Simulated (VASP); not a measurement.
Yb:

```
CELL_PARAMETERS angstrom
3.45983 0.00000 0.00000
-1.72991 2.99630 0.00000
0.00000 0.00000 5.67902
ATOMIC_POSITIONS crystal
Yb 0.33333 0.66667 0.25000
Yb 0.66667 0.33333 0.75000
```

This isn't the form of Yb at room conditions, which is fcc.

Base run:

```yaml
Program: VASP 6.6.1
Functional: LDA
Potentials_or_basis: VASP PAW PBE potentials, release 64 (Yb)
Cutoff: 520 eV
k_mesh: 17 × 17 × 9
Occupations: fermi-dirac, width 0.1 eV
Spin: no spin polarisation
```

Its results: band gap on the k mesh zero (bands 24 and 25 overlap by 0.28 eV); pressure -0.2 GPa.

**Question.** The run is repeated on the same cell with these changes: further incar settings from ALGO = Normal; EDIFF = 1e-07; NBANDS = 31 to ALGO = Normal; EDIFF = 1e-06; NBANDS = 31. What comes out?

**Answer.** Band gap on the k mesh zero (bands 24 and 25 overlap by 0.28 eV); pressure 0.9 GPa.

Caveats: the PAW data sets were made with another functional, which shifts forces and pressure a little; spin-orbit coupling is left out, which moves the levels of the heavy elements.

Time and hardware: of two timed runs behind this (LDA single point; inputs of 2 atoms), the shorter took 18 min of wall time and the longer 20 min, on one MPI rank of Intel Xeon 8259CL. Launch command: `mpirun -np 1 vasp_std > vasp.out`. The hosts were shared, so the times are rough.
